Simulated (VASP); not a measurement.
Input of a VASP 6.6.1 run:

Contents of POSCAR:

```
MgBrF
1.0
    3.4048668188      0.0000000000      0.0000000000
   -1.7024334094      2.9487011616      0.0000000000
    0.0000000000      0.0000000000     29.3741521600
Mg F Br
1 1 1
Direct
    0.3333333333      0.6666666667      0.3151533827
    0.6666666667      0.3333333333      0.3491493372
    0.6666666667      0.3333333333      0.2548727461
```

The input INCAR.step1:

```
PREC     = Accurate       # precision mode
ENCUT    = 520            # plane-wave cutoff, eV
ISMEAR   = 0              # smearing method
SIGMA    = 0.01           # smearing width, eV
LREAL    = False          # projectors in reciprocal space
LASPH    = True           # aspherical terms in the spheres
NELM     = 60             # most SCF steps
LDIPOL   = True         
IDIPOL   = 3            
DIPOL    = 0.5 0.5 0.306
NBANDS   = 15             # bands
GGA      = PE             # functional
ALGO     = Normal         # electronic algorithm
EDIFF    = 1E-4           # SCF threshold, eV
LWAVE    = True           # write WAVECAR
LCHARG   = False          # write CHGCAR
```

Contents of INCAR.step2:

```
PREC     = Accurate       # precision mode
ENCUT    = 520            # plane-wave cutoff, eV
EDIFF    = 1E-7           # SCF threshold, eV
ISMEAR   = 0              # smearing method
SIGMA    = 0.01           # smearing width, eV
LREAL    = False          # projectors in reciprocal space
LASPH    = True           # aspherical terms in the spheres
NELM     = 60             # most SCF steps
ALGO     = Normal         # electronic algorithm
ISIF     = 2              # what is computed and relaxed
LWAVE    = False          # write WAVECAR
LCHARG   = False          # write CHGCAR
LDIPOL   = True         
IDIPOL   = 3            
DIPOL    = 0.5 0.5 0.306
METAGGA  = R2SCAN         # meta-GGA
LMIXTAU  = True         
NBANDS   = 15             # bands
ISTART   = 1
```

KPOINTS

```
regular mesh
0
Gamma
  12 12 1
```

Potentials or basis: VASP PAW PBE potentials, release 64 (Mg, F, Br).

Launch:

```bash
$ cat potpaw_PBE.64/Mg/POTCAR potpaw_PBE.64/F/POTCAR potpaw_PBE.64/Br/POTCAR > POTCAR
$ cp INCAR.step1 INCAR
$ mpirun -np 1 vasp_std > vasp.out
$ cp INCAR.step2 INCAR
$ mpirun -np 1 vasp_std > vasp.out
```

(1) What does it give for the band gap on the k mesh?

(2) Predict the largest force.

Answers

(1) 2.52 eV.

(2) 0.046 eV/Å.

Caveat: the PAW data sets were made with another functional, which shifts forces and pressure a little.

Time and hardware: the r2SCAN single point behind this (3 atoms in its input) took 12 min of wall time on one MPI rank of Intel Xeon Platinum 8488C (Sapphire Rapids). The host was shared, so the time is rough.
